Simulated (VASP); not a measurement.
GeS, 2 atoms in the cell. The structure is orthorhombic, space group Cmmm (No. 65). Conventional cell: a = 3.745 Å, b = 6.219 Å, c = 3.585 Å, α = 90.00°, β = 90.00°, γ = 90.00°. Within 3.4 Å of Ge (site symmetry mmm) lie 4 S at 2.59 Å. S (site symmetry mmm) has 4 Ge at 2.59 Å within 3.4 Å. The cell was built from a structure type or drawn by symmetry, and may not be a known phase.

- Program: VASP 6.6.1
- Task: single point
- Functional: PBE
- Potentials or basis: VASP PAW PBE potentials, release 64 (Ge_d, S)
- Cutoff: 520 eV
- k mesh: 18 × 18 × 16
- Occupations: gaussian, width 0.1 eV
- Spin: no spin polarisation
- Dipole correction: no
- Further INCAR settings: ALGO = Fast; EDIFF = 1e-07; NBANDS = 17

Potentials or basis: VASP PAW PBE potentials, release 64 (Ge_d, S).

The run is started by

```console
$ cat potpaw_PBE.64/Ge_d/POTCAR potpaw_PBE.64/S/POTCAR > POTCAR
$ mpirun -np 1 vasp_std > vasp.out
```

Hardware: 1 thread of Intel(R) Xeon(R) 6975P-C (Granite Rapids), with other jobs on the host.

Question: Estimate the wall time of this run.

Answer: Run time: 4.3 min on 1 thread of Intel(R) Xeon(R) 6975P-C (Granite Rapids), on a shared host, peak memory 0.61 GiB. Counts: scf iterations 15, k points 819.
